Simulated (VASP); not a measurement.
**SnGe2: single point with PBE**

SnGe2:

```
CELL_PARAMETERS angstrom
0.00000 3.38626 3.38626
3.38626 0.00000 3.38626
3.38626 3.38626 0.00000
ATOMIC_POSITIONS crystal
Sn 0.00000 0.00000 0.00000
Ge 0.25000 0.25000 0.25000
Ge 0.75000 0.75000 0.75000
```

The cell was generated, and may not be a known phase.

| Quantity | Value |
| --- | --- |
| Program | VASP 6.6.1 |
| Task | single point |
| Functional | PBE |
| Potentials or basis | VASP PAW PBE potentials, release 64 (Sn_d, Ge_d) |
| Cutoff | 500 eV |
| k mesh | 5 × 5 × 5 |
| Occupations | gaussian, width 0.2 eV |
| Spin | no spin polarisation |

```
Pressure               : 0.6 GPa
Band gap on the k mesh : zero (bands 21 and 22 overlap by 1.01 eV)
```

Levels at points of the mesh, in eV from the Fermi level:
```tsv
k point	band 17	band 18	band 19	band 20	band 21	band 22	band 23	band 24	band 25	band 26
(0.00, 0.00, 0.00)	-5.66	-2.02	-1.05	-1.05	-1.05	-0.48	-0.48	-0.48	3.26	3.26
```

Run time: 23 s on 1 thread of Intel Xeon 8259CL, with other jobs on the host, peak memory 0.2 GiB.

Caveat: spin-orbit coupling is left out, which moves the levels of the heavy elements.
